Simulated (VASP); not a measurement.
# TiRu4 (P-3m1) in VASP: single point with PBE

Aim: the single point of TiRu4 with PBE.

Program: VASP 6.6.1. These are calculated values, not measurements. Logs are shortened: lines on timing, memory, paths and dates and some standing lists are left out, and cuts for length are marked.

**1. The cell of the first run**

The structure is trigonal, space group P-3m1 (No. 164). Conventional cell: a = 2.766 Å, b = 2.766 Å, c = 10.774 Å, α = 90.00°, β = 90.00°, γ = 120.00°. Within 3.6 Å of Ti (site symmetry -3m) lie 6 Ru at 2.72 Å and 6 Ti at 2.77 Å. Within 3.4 Å of Ru (site symmetry 3m) lie 12 Ru at 2.61 to 2.77 Å. Ru (site symmetry 3m) has 9 Ru at 2.68 to 2.77 Å and 3 Ti at 2.72 Å within 3.5 Å.

**2. Single point, PBE**

Input file INCAR:

```
  PREC = Accurate
  ENCUT = 500
  EDIFF = 1E-6
  ISMEAR = 0
  SIGMA = 0.1
  LREAL = False
  LASPH = True
  NELM = 120
  ALGO = Normal
  ISIF = 2
  LWAVE = False
  LCHARG = True
  GGA = PE
  LELF = True
  LVHAR = True
  NBANDS = 42
  GGA_COMPAT = False
```

Input file KPOINTS:

```
regular mesh
0
Gamma
  6 6 2
```

Input file POSCAR:

```
TiRu4
1.0
    2.7656591519      0.0000000000      0.0000000000
   -1.3828295760      2.3951310838      0.0000000000
    0.0000000000      0.0000000000     10.7743320966
Ti Ru
1 4
Direct
    0.0000000000      0.0000000000      0.0000000000
    0.6666666667      0.3333333333      0.4044005530
    0.3333333333      0.6666666667      0.5955994470
    0.6666666667      0.3333333333      0.7954596666
    0.3333333333      0.6666666667      0.2045403334
```

Potentials or basis: VASP PAW PBE potentials, release 64 (Ti_sv, Ru_pv).

Started as:

```
$ cat potpaw_PBE.64/Ti_sv/POTCAR potpaw_PBE.64/Ru_pv/POTCAR > POTCAR
$ mpirun -np 1 vasp_std > vasp.out
```

OUTCAR:

```text
PREC = Accurate
   ENCUT = 500
   EDIFF = 1E-6
   ISMEAR = 0
   LREAL = False
   LASPH = True
   NELM = 120
   ISIF = 2
   GGA = PE

 ion  position               nearest neighbor table
   1  0.000  0.000  0.000-   4 2.72   5 2.72   4 2.72   5 2.72   4 2.72   5 2.72
   2  0.667  0.333  0.404-   3 2.61   3 2.61   3 2.61   5 2.68   5 2.68   5 2.68
   3  0.333  0.667  0.596-   2 2.61   2 2.61   2 2.61   4 2.68   4 2.68   4 2.68
   4  0.667  0.333  0.795-   3 2.68   3 2.68   3 2.68   1 2.72   1 2.72   1 2.72
   5  0.333  0.667  0.205-   2 2.68   2 2.68   2 2.68   1 2.72   1 2.72   1 2.72

  LATTYP: Found a hexagonal cell.
 ALAT       =     2.7656591519
 C/A-ratio  =     3.8957555884

  Lattice vectors:

 A1 = (   2.7656591519,   0.0000000000,   0.0000000000)
 A2 = (  -1.3828295760,   2.3951310838,   0.0000000000)
 A3 = (   0.0000000000,   0.0000000000,  10.7743320966)

Analysis of symmetry for initial positions (statically):
=====================================================================
 Subroutine PRICEL returns:
 Original cell was already a primitive cell.

 Routine SETGRP: Setting up the symmetry group for a
 hexagonal supercell.

 Subroutine GETGRP returns: Found 12 space group operations
 (whereof 12 operations were pure point group operations)
 out of a pool of 24 trial point group operations.

The static configuration has the point symmetry D_3d.

Analysis of symmetry for dynamics (positions and initial velocities):
=====================================================================
 Subroutine PRICEL returns:
 Original cell was already a primitive cell.

 Routine SETGRP: Setting up the symmetry group for a
 hexagonal supercell.

 Subroutine GETGRP returns: Found 12 space group operations
 (whereof 12 operations were pure point group operations)
 out of a pool of 24 trial point group operations.

The dynamic configuration has the point symmetry D_3d.

 Subroutine INISYM returns: Found 12 space group operations
 (whereof 12 operations are pure point group operations),
 and found     1 'primitive' translations

----------------------------------------------------------------------------------------

                                     Primitive cell

  volume of cell :      71.3704

  direct lattice vectors                    reciprocal lattice vectors
     2.765659152  0.000000000  0.000000000     0.361577456  0.208756841  0.000000000
    -1.382829576  2.395131084  0.000000000     0.000000000  0.417513683  0.000000000
     0.000000000  0.000000000 10.774332097     0.000000000  0.000000000  0.092813178

  length of vectors
     2.765659152  2.765659152 10.774332097     0.417513683  0.417513683  0.092813178

  position of ions in fractional coordinates (direct lattice)
     0.000000000  0.000000000  0.000000000
     0.666666667  0.333333333  0.404400553
     0.333333333  0.666666667  0.595599447
     0.666666667  0.333333333  0.795459667
     0.333333333  0.666666667  0.204540333

  ion indices of the primitive-cell ions
   primitive index   ion index
                 1           1
                 2           2
                 3           3
                 4           4
                 5           5

----------------------------------------------------------------------------------------

 KPOINTS: regular mesh

Automatic generation of k-mesh.
 Grid dimensions read from file:
 generate k-points for:    6    6    2

 Generating k-lattice:

  Cartesian coordinates                     Fractional coordinates (reciprocal lattice)
     0.060262909  0.034792807  0.000000000     0.166666667  0.000000000  0.000000000
     0.000000000  0.069585614  0.000000000     0.000000000  0.166666667  0.000000000
     0.000000000  0.000000000  0.046406589     0.000000000  0.000000000  0.500000000

  Length of vectors
     0.069585614  0.069585614  0.046406589

  Shift w.r.t. Gamma in fractional coordinates (k-lattice)
     0.000000000  0.000000000  0.000000000

 Subroutine IBZKPT returns following result:
 ===========================================

 Found     14 irreducible k-points:

 Following reciprocal coordinates:
            Coordinates               Weight
  0.000000  0.000000  0.000000      1.000000
  0.166667  0.000000  0.000000      6.000000
  0.333333  0.000000  0.000000      6.000000
  0.500000  0.000000  0.000000      3.000000
  0.166667  0.166667  0.000000      6.000000
  0.333333  0.166667  0.000000     12.000000
  0.333333  0.333333  0.000000      2.000000
  0.000000  0.000000  0.500000      1.000000
  0.166667  0.000000  0.500000      6.000000
  0.333333  0.000000  0.500000      6.000000
  0.500000  0.000000  0.500000      3.000000
  0.166667  0.166667  0.500000      6.000000
  0.333333  0.166667  0.500000     12.000000
  0.333333  0.333333  0.500000      2.000000
   k-points           NKPTS =     14   k-points in BZ     NKDIM =     14   number of bands    NBANDS=     42
   number of dos      NEDOS =    301   number of ions     NIONS =      5
   total plane-waves  NPLWV =  32000
   dimension x,y,z NGX =    20 NGY =   20 NGZ =   80
   dimension x,y,z NGXF=    40 NGYF=   40 NGZF=  160
   ions per type =               1   4
   NGX,Y,Z   is equivalent  to a cutoff of  12.02, 12.02, 12.34 a.u.
   NGXF,Y,Z  is equivalent  to a cutoff of  24.04, 24.04, 24.69 a.u.
 SYSTEM =  unknown system
   PREC   = accura    normal or accurate (medium, high low for compatibility)
   ISTART =      0    job   : 0-new  1-cont  2-samecut
   ICHARG =      2    charge: 1-file 2-atom 10-const
   ISPIN  =      1    spin polarized calculation?
   LNONCOLLINEAR =      F non collinear calculations
   LSORBIT =      F    spin-orbit coupling
   LASPH  =      T    aspherical Exc in radial PAW
   ENCUT  =  500.0 eV  36.75 Ry    6.06 a.u.   5.04  5.04 19.64*2*pi/ulx,y,z
   NELM   =    120;   NELMIN=  2; NELMDL= -5     # of ELM steps
   EDIFF  = 0.1E-05   stopping-criterion for ELM
   LREAL  =      F    real-space projection
   EDIFFG = 0.1E-04   stopping-criterion for IOM
   NSW    =      0    number of steps for IOM
   IBRION =     -1    ionic relax: 0-MD 1-quasi-New 2-CG
   NFREE  =      0    steps in history (QN), initial steepest desc. (CG)
   ISIF   =      2    stress and relaxation
   ISYM   =      2    0-nonsym 1-usesym 2-fastsym
   POTIM  = 0.5000    time-step for ionic-motion
   TEBEG  =    0.0;   TEEND  =   0.0 temperature during run
   PSTRESS=    0.0 pullay stress
   NELECT =      68.0000    total number of electrons
   NUPDOWN=      -1.0000    fix difference up-down
   EMIN   =  10.00;   EMAX   =-10.00  energy-range for DOS
   EFERMI =   0.00;   METHOD = LEGACY
   ISMEAR =     0;   SIGMA  =   0.10  broadening in eV -4-tet -1-fermi 0-gaus
   EFERMI_NEDOS =   21; number of points for ismear=-14 and -15
   IALGO  =     38    algorithm
   IMIX   =      4    mixing-type and parameters
     AMIX     =   0.40;   BMIX     =  1.00
     AMIX_MAG =   1.60;   BMIX_MAG =  1.00
  volume/ion in A,a.u.               =      14.27        96.33
  Fermi-wavevector in a.u.,A,eV,Ry     =   1.610912  3.044181 35.307610  2.595036
  Thomas-Fermi vector in A             =   2.706386
   LORBIT       =      0    0 simple, 1 ext, 2 COOP (PROOUT), +10 PAW based schemes
   GGA     = PE    functional components
   LHFCALC =     F    Hartree Fock is set to
   AEXX    =    0.0000 exact exchange contribution
   IVDW    =     0    specifies the selected vdW correction
   LEPSILON=     F    determine dielectric tensor
   LRPA    =     F    only Hartree local field effects (RPA)
 non-spin polarized calculation
 Gauss-broadening in eV      SIGMA  =   0.10
  energy-cutoff  :      500.00
  volume of cell :       71.37
 maximum number of plane-waves:      1833
   NGX = 11   NGY = 11   NGZ = 39

 number of electron      67.9999998 magnetization

 Free energy of the ion-electron system (eV)
  ---------------------------------------------------
  ext. energy  EPLUGINS =         0.00000000
  ---------------------------------------------------
  free energy    TOTEN  =       -44.84874791 eV

  energy without entropy =      -44.81835826  energy(sigma->0) =      -44.83355308

 E-fermi :  11.6995     XC(G=0): -13.5332

 val. band max:       11.6974543237   @ k =   0.0000   0.0000   0.0000
 cond. band min:      11.7607740491   @ k =   0.3333   0.0000   0.0000
 fundamental gap:      0.0633197254
 Fermi energy:        11.6994746510

 k-point     1 :       0.0000    0.0000    0.0000
  band No.  band energies     occupation
      1     -45.0070      2.00000
      2     -31.8456      2.00000
      3     -31.3378      2.00000
      4     -31.1173      2.00000
      5     -31.1173      2.00000
      6     -31.0061      2.00000
[... 34 lines left out ...]
     41      12.7237      0.00000
     42      12.7237      0.00000

 k-point     2 :       0.1667    0.0000    0.0000
  band No.  band energies     occupation
      1     -44.9709      2.00000
      2     -31.7917      2.00000
      3     -31.4136      2.00000
      4     -31.1985      2.00000
      5     -31.1652      2.00000
      6     -31.1652      2.00000
[... 34 lines left out ...]
     41      12.8836      0.00000
     42      13.4522      0.00000

 k-point     3 :       0.3333    0.0000    0.0000
  band No.  band energies     occupation
      1     -44.8980      2.00000
      2     -31.7302      2.00000
      3     -31.6632      2.00000
      4     -31.4205      2.00000
      5     -31.3107      2.00000
      6     -31.2561      2.00000
[... 34 lines left out ...]
     41      13.4488      0.00000
     42      14.3584      0.00000

 k-point     4 :       0.5000    0.0000    0.0000
  band No.  band energies     occupation
      1     -44.8611      2.00000
      2     -31.8085      2.00000
      3     -31.7732      2.00000
      4     -31.4475      2.00000
      5     -31.4466      2.00000
      6     -31.2998      2.00000
[... 394 lines left out ...]
     41      13.1203      0.00000
     42      14.1331      0.00000

 k-point    13 :       0.3333    0.1667    0.5000
  band No.  band energies     occupation
      1     -44.8612      2.00000
      2     -31.7391      2.00000
      3     -31.7107      2.00000
      4     -31.4808      2.00000
      5     -31.3722      2.00000
      6     -31.3261      2.00000
[... 34 lines left out ...]
     41      14.5941      0.00000
     42      15.1514      0.00000

 k-point    14 :       0.3333    0.3333    0.5000
  band No.  band energies     occupation
      1     -44.8427      2.00000
      2     -31.6658      2.00000
      3     -31.6658      2.00000
      4     -31.5995      2.00000
      5     -31.3881      2.00000
      6     -31.3256      2.00000
[... 34 lines left out ...]
     41      14.9306      0.00000
     42      18.6577      0.00000

------------------------ aborting loop because EDIFF is reached ----------------------------------------

  FORCE on cell =-STRESS in cart. coord.  units (eV):
  Direction    XX          YY          ZZ          XY          YZ          ZX
  --------------------------------------------------------------------------------------
  -------------------------------------------------------------------------------------
  Total       -0.2272595     -0.2272595      0.8888693      0.0000000      0.0000000      0.0000000
  in kB       -5.1016938     -5.1016938     19.9540107      0.0000000      0.0000000      0.0000000
  external PRESSURE =       3.2502077 kB  Pullay stress =       0.0000000 kB

 VOLUME and BASIS-vectors are now :
 -----------------------------------------------------------------------------
  energy-cutoff  :      500.00
  volume of cell :       71.37
      direct lattice vectors                 reciprocal lattice vectors
     2.765659152  0.000000000  0.000000000     0.361577456  0.208756841  0.000000000
    -1.382829576  2.395131084  0.000000000     0.000000000  0.417513683  0.000000000
     0.000000000  0.000000000 10.774332097     0.000000000  0.000000000  0.092813178

 POSITION                                       TOTAL-FORCE (eV/Angst)
 -----------------------------------------------------------------------------------
      0.00000      0.00000      0.00000        -0.000000      0.000000      0.000000
      1.38283      0.79838      4.35715         0.000000     -0.000000     -0.116203
     -0.00000      1.59675      6.41719        -0.000000      0.000000      0.116203
      1.38283      0.79838      8.57055        -0.000000      0.000000      0.040640
     -0.00000      1.59675      2.20379        -0.000000     -0.000000     -0.040640
 -----------------------------------------------------------------------------------
    total drift:                                0.000000     -0.000000      0.000000

  FREE ENERGIE OF THE ION-ELECTRON SYSTEM (eV)
  ---------------------------------------------------
  free  energy   TOTEN  =       -44.8487479130 eV

  energy  without entropy=      -44.8183582568  energy(sigma->0) =      -44.83355308
```

Run time: 1.8 min. Hardware: 1 thread of Intel Xeon (Emerald Rapids), shared host; peak memory 0.19 GiB.

Results:

```yaml
Free_energy: -44.8487 eV
Pressure: 0.3 GPa
Largest_force: 0.116 eV/Å
Band_gap_on_the_k_mesh: zero (bands 34 and 35 overlap by 2.07 eV)
```

Forces in eV/Å, atoms in the order of the input:
```
Ti   0.000  0.000  0.000
Ru   0.000  0.000 -0.116
Ru   0.000  0.000  0.116
Ru   0.000  0.000  0.041
Ru   0.000  0.000 -0.041
```

Stress tensor (GPa, compression positive):
```
-0.51  0.00  0.00
 0.00 -0.51  0.00
 0.00  0.00  2.00
```

Levels at points of the mesh, in eV from the Fermi level:
| k point | band 31 | band 32 | band 33 | band 34 | band 35 | band 36 |
| --- | --- | --- | --- | --- | --- | --- |
| (0.00, 0.00, 0.00) | -2.03 | -1.12 | -1.12 | -0.60 | 0.00 | 0.00 |
| (0.50, 0.00, 0.00) | -0.25 | 0.12 | 0.80 | 0.84 | 1.15 | 1.42 |
| (0.00, 0.00, 0.50) | -1.96 | -1.76 | -1.02 | -1.02 | -0.39 | -0.39 |
| (0.50, 0.00, 0.50) | -0.69 | -0.55 | 0.88 | 1.14 | 1.15 | 1.47 |

Caveat: the k points lie up to 0.44 Å⁻¹ apart, too coarse for converged energies and pressures of a metal.

The gap in the log of VASP goes by the Fermi energy; the results here count the filled bands.